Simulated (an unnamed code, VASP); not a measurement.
# One calculation of Ca3As2, two programs

```
CELL_PARAMETERS angstrom
3.28377 -5.64829 0.00000
3.28377 5.64829 0.00000
0.00000 0.00000 5.58803
ATOMIC_POSITIONS crystal
Ca 0.25526 0.74474 0.50000
Ca 0.74474 0.25526 0.50000
Ca 0.00000 0.00000 0.00000
As 0.50000 0.50000 0.50000
As 0.00000 0.00000 0.50000
```

Alike in both runs: functional PBE; k mesh 4 × 4 × 4; occupations gaussian, width 0.1 eV; no spin polarisation.

The unnamed code relaxed the structure, and its values are those at the end. VASP's run is a single point on that final structure, the one shown.

|  | VASP | unnamed code |
| --- | --- | --- |
| version | VASP 6.6.1 | unnamed code |
| potentials or method | VASP PAW PBE potentials, release 64 (Ca_sv, As) | scalar-relativistic, plane waves, PAW |
| plane-wave cutoff (eV) | 520 | 420 |
| valence electrons in the cell | 40 | 60 |

```csv
,VASP,unnamed code,unnamed code less VASP
gap on the k mesh at the Fermi level (eV),none,none,-
pressure (GPa),0.1,0.0,-0.07
```

A gap of «none» marks a metal or a gap that the smearing closes. The functional is the same, so the differences come from potentials, cutoffs and numerics. VASP's potentials hold 40 valence electrons a cell and the unnamed code's 60, so a difference there can come from the potentials and not from the codes.

Run times:

|  | unnamed code | VASP |
| --- | --- | --- |
| wall time | 57 s | not given |
| run on | 1 thread | 1 core |
| processor | AMD EPYC 7R13 (Zen 3) | Intel Xeon 8259CL |
| launch command | `dft run input.yaml --threads 1 --pin off --max-ram 2560MiB --backend cpu --events-out ev --progress --plain --runs-dir out` | `mpirun -np 1 vasp_std > vasp.out` |

Each run was timed once on a host shared with other jobs, which can slow it. The unnamed code's time covers its whole relaxation, of 11 steps. The unnamed code was a development build.
